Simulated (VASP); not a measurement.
# CoSi (P2_13) in VASP: electric field gradients with PBEsol

Aim: the electric field gradients of CoSi with PBEsol.

Everything below comes from runs of VASP 6.6.1. Logs are shortened: lines on timing, memory, paths and dates and some standing lists are left out, and cuts for length are marked.

### 1 The cell of the first run

It takes space group P2_13 (No. 198, cubic). Conventional cell: a = 4.388 Å, b = 4.388 Å, c = 4.388 Å, α = 90.00°, β = 90.00°, γ = 90.00°. Within 3.0 Å of Co (site symmetry 3) lie 7 Si at 2.30 to 2.41 Å and 6 Co at 2.70 Å. Si (site symmetry 3) has 7 Co at 2.30 to 2.41 Å and 6 Si at 2.72 Å within 3.0 Å.

### 2 Electric field gradients, PBEsol

INCAR

```
PREC     = Accurate       # precision mode
ENCUT    = 520            # plane-wave cutoff, eV
EDIFF    = 1E-8           # SCF threshold, eV
ISMEAR   = -1             # smearing method
SIGMA    = 0.15           # smearing width, eV
LREAL    = False          # projectors in reciprocal space
LASPH    = True           # aspherical terms in the spheres
NELM     = 80             # most SCF steps
ALGO     = Normal         # electronic algorithm
ISIF     = 2              # what is computed and relaxed
LWAVE    = False          # write WAVECAR
LCHARG   = False          # write CHGCAR
GGA      = PS             # functional
LEFG     = True         
NBANDS   = 36             # bands
```

KPOINTS

```
Automatic mesh
0
Gamma
  8 8 8
```

POSCAR

```
CoSi
1.0
    4.3878958441      0.0000000000      0.0000000000
    0.0000000000      4.3878958441      0.0000000000
    0.0000000000      0.0000000000      4.3878958441
Co Si
4 4
Direct
    0.1453757200      0.1453757200      0.1453757200
    0.3546242800      0.8546242800      0.6453757200
    0.6453757200      0.3546242800      0.8546242800
    0.8546242800      0.6453757200      0.3546242800
    0.8432734664      0.8432734664      0.8432734664
    0.6567265336      0.1567265336      0.3432734664
    0.3432734664      0.6567265336      0.1567265336
    0.1567265336      0.3432734664      0.6567265336
```

Potentials or basis: VASP PAW PBE potentials, release 64 (Co, Si).

Launch:

```console
$ cat potpaw_PBE.64/Co/POTCAR potpaw_PBE.64/Si/POTCAR > POTCAR
$ mpirun -np 1 vasp_std > vasp.out
```

OUTCAR:

```text
PREC = Accurate
   ENCUT = 520
   EDIFF = 1E-8
   ISMEAR = -1
   LREAL = False
   LASPH = True
   NELM = 80
   ISIF = 2
   GGA = PS

 ion  position               nearest neighbor table
   1  0.145  0.145  0.145-   5 2.30   6 2.31   7 2.31   8 2.31   7 2.41   8 2.41   6 2.41   3 2.70
                             4 2.70   2 2.70   2 2.70   4 2.70   3 2.70
   2  0.355  0.855  0.645-   6 2.30   5 2.31   7 2.31   8 2.31   7 2.41   8 2.41   5 2.41   1 2.70
                             1 2.70   3 2.70   3 2.70   4 2.70   4 2.70
   3  0.645  0.355  0.855-   7 2.30   6 2.31   5 2.31   8 2.31   8 2.41   6 2.41   5 2.41   1 2.70
                             4 2.70   2 2.70   2 2.70   4 2.70   1 2.70
   4  0.855  0.645  0.355-   8 2.30   6 2.31   7 2.31   5 2.31   6 2.41   5 2.41   7 2.41   1 2.70
                             3 2.70   2 2.70   1 2.70   2 2.70   3 2.70
   5  0.843  0.843  0.843-   1 2.30   2 2.31   3 2.31   4 2.31   3 2.41   4 2.41   2 2.41   6 2.72
                             7 2.72   8 2.72   6 2.72   8 2.72   7 2.72
   6  0.657  0.157  0.343-   2 2.30   1 2.31   3 2.31   4 2.31   3 2.41   4 2.41   1 2.41   8 2.72
                             5 2.72   5 2.72   7 2.72   7 2.72   8 2.72
   7  0.343  0.657  0.157-   3 2.30   2 2.31   1 2.31   4 2.31   4 2.41   2 2.41   1 2.41   8 2.72
                             5 2.72   8 2.72   6 2.72   6 2.72   5 2.72
   8  0.157  0.343  0.657-   4 2.30   2 2.31   3 2.31   1 2.31   2 2.41   1 2.41   3 2.41   7 2.72
                             5 2.72   7 2.72   5 2.72   6 2.72   6 2.72

  LATTYP: Found a simple cubic cell.
 ALAT       =     4.3878958441

  Lattice vectors:

 A1 = (   4.3878958441,   0.0000000000,   0.0000000000)
 A2 = (   0.0000000000,   4.3878958441,   0.0000000000)
 A3 = (   0.0000000000,   0.0000000000,   4.3878958441)

Analysis of symmetry for initial positions (statically):
=====================================================================
 Subroutine PRICEL returns:
 Original cell was already a primitive cell.

 Routine SETGRP: Setting up the symmetry group for a
 simple cubic supercell.

 Subroutine GETGRP returns: Found 12 space group operations
 (whereof  3 operations were pure point group operations)
 out of a pool of 48 trial point group operations.

The static configuration has the point symmetry C_3 .
 The point group associated with its full space group is T   .

Analysis of symmetry for dynamics (positions and initial velocities):
=====================================================================
 Subroutine PRICEL returns:
 Original cell was already a primitive cell.

 Routine SETGRP: Setting up the symmetry group for a
 simple cubic supercell.

 Subroutine GETGRP returns: Found 12 space group operations
 (whereof  3 operations were pure point group operations)
 out of a pool of 48 trial point group operations.

The dynamic configuration has the point symmetry C_3 .
 The point group associated with its full space group is T   .

 Subroutine INISYM returns: Found 12 space group operations
 (whereof  3 operations are pure point group operations),
 and found     1 'primitive' translations

----------------------------------------------------------------------------------------

                                     Primitive cell

  volume of cell :      84.4829

  direct lattice vectors                    reciprocal lattice vectors
     4.387895844  0.000000000  0.000000000     0.227899667  0.000000000  0.000000000
     0.000000000  4.387895844  0.000000000     0.000000000  0.227899667  0.000000000
     0.000000000  0.000000000  4.387895844     0.000000000  0.000000000  0.227899667

  length of vectors
     4.387895844  4.387895844  4.387895844     0.227899667  0.227899667  0.227899667

  position of ions in fractional coordinates (direct lattice)
     0.145375720  0.145375720  0.145375720
     0.354624280  0.854624280  0.645375720
     0.645375720  0.354624280  0.854624280
     0.854624280  0.645375720  0.354624280
     0.843273466  0.843273466  0.843273466
     0.656726534  0.156726534  0.343273466
     0.343273466  0.656726534  0.156726534
     0.156726534  0.343273466  0.656726534

  ion indices of the primitive-cell ions
   primitive index   ion index
                 1           1
                 2           2
                 3           3
                 4           4
                 5           5
                 6           6
                 7           7
                 8           8

----------------------------------------------------------------------------------------

 KPOINTS: Automatic mesh

Automatic generation of k-mesh.
 Grid dimensions read from file:
 generate k-points for:    8    8    8

 Generating k-lattice:

  Cartesian coordinates                     Fractional coordinates (reciprocal lattice)
[... 46 lines left out ...]
   dimension x,y,z NGXF=    72 NGYF=   72 NGZF=   72
   ions per type =               4   4
   NGX,Y,Z   is equivalent  to a cutoff of  13.64, 13.64, 13.64 a.u.
   NGXF,Y,Z  is equivalent  to a cutoff of  27.28, 27.28, 27.28 a.u.
 SYSTEM =  unknown system
   PREC   = accura    normal or accurate (medium, high low for compatibility)
   ISTART =      0    job   : 0-new  1-cont  2-samecut
   ICHARG =      2    charge: 1-file 2-atom 10-const
   ISPIN  =      1    spin polarized calculation?
   LNONCOLLINEAR =      F non collinear calculations
   LSORBIT =      F    spin-orbit coupling
   LASPH  =      T    aspherical Exc in radial PAW
   ENCUT  =  520.0 eV  38.22 Ry    6.18 a.u.   8.16  8.16  8.16*2*pi/ulx,y,z
   NELM   =     80;   NELMIN=  2; NELMDL= -5     # of ELM steps
   EDIFF  = 0.1E-07   stopping-criterion for ELM
   LREAL  =      F    real-space projection
   EDIFFG = 0.1E-06   stopping-criterion for IOM
   NSW    =      0    number of steps for IOM
   IBRION =     -1    ionic relax: 0-MD 1-quasi-New 2-CG
   NFREE  =      0    steps in history (QN), initial steepest desc. (CG)
   ISIF   =      2    stress and relaxation
   ISYM   =      2    0-nonsym 1-usesym 2-fastsym
   POTIM  = 0.5000    time-step for ionic-motion
   TEBEG  =    0.0;   TEEND  =   0.0 temperature during run
   PSTRESS=    0.0 pullay stress
   NELECT =      52.0000    total number of electrons
   NUPDOWN=      -1.0000    fix difference up-down
   EMIN   =  10.00;   EMAX   =-10.00  energy-range for DOS
   EFERMI =   0.00;   METHOD = LEGACY
   ISMEAR =    -1;   SIGMA  =   0.15  broadening in eV -4-tet -1-fermi 0-gaus
   EFERMI_NEDOS =   21; number of points for ismear=-14 and -15
   IALGO  =     38    algorithm
   IMIX   =      4    mixing-type and parameters
     AMIX     =   0.40;   BMIX     =  1.00
     AMIX_MAG =   1.60;   BMIX_MAG =  1.00
  volume/ion in A,a.u.               =      10.56        71.26
  Fermi-wavevector in a.u.,A,eV,Ry     =   1.392578  2.631591 26.385430  1.939274
  Thomas-Fermi vector in A             =   2.516308
   LORBIT       =      0    0 simple, 1 ext, 2 COOP (PROOUT), +10 PAW based schemes
   GGA     = PS    functional components
   LHFCALC =     F    Hartree Fock is set to
   AEXX    =    0.0000 exact exchange contribution
   IVDW    =     0    specifies the selected vdW correction
   LEPSILON=     F    determine dielectric tensor
   LRPA    =     F    only Hartree local field effects (RPA)
 non-spin polarized calculation
  energy-cutoff  :      520.00
  volume of cell :       84.48
 maximum number of plane-waves:      2301
 NGX is ok and might be reduce to    36
   NGX = 17   NGY = 17   NGZ = 17

 number of electron      51.9999988 magnetization

 Free energy of the ion-electron system (eV)
  ---------------------------------------------------
  ext. energy  EPLUGINS =         0.00000000
  ---------------------------------------------------
  free energy    TOTEN  =       -59.90436424 eV

  energy without entropy =      -59.70017856  energy(sigma->0) =      -59.80227140

 E-fermi :  12.5899     XC(G=0): -13.1221

 val. band max:       12.4457759352   @ k =   0.5000   0.5000   0.3750
 cond. band min:      12.5906411887   @ k =   0.3750   0.3750   0.3750
 fundamental gap:      0.1448652535
 Fermi energy:        12.5899289475

 k-point     1 :       0.0000    0.0000    0.0000
  band No.  band energies     occupation
      1      -1.4644      2.00000
      2       4.1441      2.00000
      3       4.1441      2.00000
      4       4.1441      2.00000
      5       6.8195      2.00000
      6       6.8195      2.00000
[... 925 lines left out ...]
     35      17.3920      0.00000
     36      18.2777      0.00000

 [... further k-points ...]
[... 5 lines left out ...]
  --------------------------------------------------------------------------------------
  -------------------------------------------------------------------------------------
  Total        0.1106559      0.1106559      0.1106559      0.0000000      0.0000000      0.0000000
  in kB        2.0985354      2.0985354      2.0985354      0.0000000      0.0000000      0.0000000
  external PRESSURE =       2.0985354 kB  Pullay stress =       0.0000000 kB

 VOLUME and BASIS-vectors are now :
 -----------------------------------------------------------------------------
  energy-cutoff  :      520.00
  volume of cell :       84.48
      direct lattice vectors                 reciprocal lattice vectors
     4.387895844  0.000000000  0.000000000     0.227899667  0.000000000  0.000000000
     0.000000000  4.387895844  0.000000000     0.000000000  0.227899667  0.000000000
     0.000000000  0.000000000  4.387895844     0.000000000  0.000000000  0.227899667

 POSITION                                       TOTAL-FORCE (eV/Angst)
 -----------------------------------------------------------------------------------
      0.63789      0.63789      0.63789         0.005101      0.005101      0.005101
      1.55605      3.75000      2.83184        -0.005101     -0.005101      0.005101
      2.83184      1.55605      3.75000         0.005101     -0.005101     -0.005101
      3.75000      2.83184      1.55605        -0.005101      0.005101     -0.005101
      3.70020      3.70020      3.70020         0.002094      0.002094      0.002094
      2.88165      0.68770      1.50625        -0.002094     -0.002094      0.002094
      1.50625      2.88165      0.68770         0.002094     -0.002094     -0.002094
      0.68770      1.50625      2.88165        -0.002094      0.002094     -0.002094
 -----------------------------------------------------------------------------------
    total drift:                                0.000000      0.000000      0.000000

  FREE ENERGIE OF THE ION-ELECTRON SYSTEM (eV)
  ---------------------------------------------------
  free  energy   TOTEN  =       -59.9043642440 eV

  energy  without entropy=      -59.7001785640  energy(sigma->0) =      -59.80227140

 Electric field gradients (V/A^2)
---------------------------------------------------------------------
 ion       V_xx      V_yy      V_zz      V_xy      V_xz      V_yz
---------------------------------------------------------------------
   1      -0.000    -0.000    -0.000    -0.395    -0.395    -0.395
   2      -0.000    -0.000    -0.000    -0.395     0.395     0.395
   3      -0.000    -0.000    -0.000     0.395     0.395    -0.395
   4      -0.000    -0.000    -0.000     0.395    -0.395     0.395
   5      -0.000     0.000    -0.000   -12.284   -12.284   -12.284
   6      -0.000    -0.000    -0.000   -12.284    12.284    12.284
   7      -0.000    -0.000    -0.000    12.284    12.284   -12.284
   8      -0.000    -0.000    -0.000    12.284   -12.284    12.284
---------------------------------------------------------------------

 Electric field gradients after diagonalization (V/A^2)
 (convention: |V_zz| > |V_xx| > |V_yy|)
----------------------------------------------------------------------
 ion       V_xx      V_yy      V_zz     asymmetry (V_yy - V_xx)/ V_zz
----------------------------------------------------------------------
   1       0.395     0.395    -0.789       0.000
   2       0.395     0.395    -0.789       0.000
   3       0.395     0.395    -0.789       0.000
   4       0.395     0.395    -0.789       0.000
   5      12.284    12.284   -24.567       0.000
   6      12.284    12.284   -24.567       0.000
   7      12.284    12.284   -24.567       0.000
   8      12.284    12.284   -24.567       0.000
----------------------------------------------------------------------

           NMR quadrupolar parameters

 Cq : quadrupolar parameter    Cq=e*Q*V_zz/h
 eta: asymmetry parameters     (V_yy - V_xx)/ V_zz
 Q  : nuclear electric quadrupole moment in mb (millibarn)
----------------------------------------------------------------------
 ion       Cq(MHz)       eta       Q (mb)
----------------------------------------------------------------------
   1      -0.002       0.000       1.000
   2      -0.002       0.000       1.000
   3      -0.002       0.000       1.000
   4      -0.002       0.000       1.000
   5      -0.059       0.000       1.000
   6      -0.059       0.000       1.000
   7      -0.059       0.000       1.000
   8      -0.059       0.000       1.000
----------------------------------------------------------------------
```

Wall time 63 s (1 thread of Intel Xeon 6975P-C (Granite Rapids), shared host); peak memory 0.26 GiB.

Results:

| Property | Result |
| --- | --- |
| Free energy | -59.9044 eV |
| Pressure | 0.2 GPa |
| Largest force | 0.009 eV/Å |
| Band gap on the k mesh | zero (bands 26 and 27 overlap by 0.22 eV) |
| Largest electric field gradient by atom | Co -0.8; Si -24.6 V/Å² |

Forces in eV/Å, atoms in the order of the input:
```
Co   0.005  0.005  0.005
Co  -0.005 -0.005  0.005
Co   0.005 -0.005 -0.005
Co  -0.005  0.005 -0.005
Si   0.002  0.002  0.002
Si  -0.002 -0.002  0.002
Si   0.002 -0.002 -0.002
Si  -0.002  0.002 -0.002
```

Electric field gradients, principal values (V/Å²):
```tsv
atom	least	middle	greatest (by size)
1 Co	0.395	0.395	-0.789
2 Co	0.395	0.395	-0.789
3 Co	0.395	0.395	-0.789
4 Co	0.395	0.395	-0.789
5 Si	12.284	12.284	-24.567
6 Si	12.284	12.284	-24.567
7 Si	12.284	12.284	-24.567
8 Si	12.284	12.284	-24.567
```

Caveat: without QUAD_EFG the Cq values of the log hold for a quadrupole moment of 1 mb, not for the nuclei; the PAW data sets were made with another functional, which shifts forces and pressure a little; the run has no spin polarisation.
